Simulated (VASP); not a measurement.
Input of a VASP 6.6.1 run:

The input INCAR:

```
SYSTEM = SiC
  PREC = Accurate
  ENCUT = 520
  EDIFF = 1E-6
  ISMEAR = 0
  SIGMA = 0.05
  LREAL = .FALSE.
  LASPH = .TRUE.
  NELM = 120
  ALGO = Normal
  ISIF = 2
  LWAVE = .FALSE.
  LCHARG = .FALSE.
  LDIPOL = .TRUE.
  IDIPOL = 3
  DIPOL = 0.5 0.5 0.446
  GGA = PE
  IVDW = 12
  NBANDS = 11
  GGA_COMPAT = .FALSE.
  NELMDL = -8
```

Contents of KPOINTS:

```
Automatic mesh
0
G
  9 9 1
  0 0 0
```

File POSCAR:

```
SiC
1.0
    3.1485984019      0.0000000000      0.0000000000
   -1.5742992010      2.7267662024      0.0000000000
    0.0000000000      0.0000000000     17.5000000000
C Si
1 1
Direct
    0.3333333333      0.6666666667      0.4457142857
    0.6666666667      0.3333333333      0.4457142857
```

Potentials or basis: VASP PAW PBE potentials, release 64 (C, Si).

Command:

```bash
$ cat potpaw_PBE.64/C/POTCAR potpaw_PBE.64/Si/POTCAR > POTCAR
$ mpirun -np 1 vasp_std > vasp.out
```

Q: Predict the band gap on the k mesh.

A: 2.39 eV, direct.

Q: Predict the dispersion energy per atom.

A: -0.119 eV.

Cost: the PBE+D3(BJ) single point behind this (2 atoms in its input) needed 51 s on one MPI rank of Intel Xeon 8259CL. The host was shared with other jobs, which can slow a run.
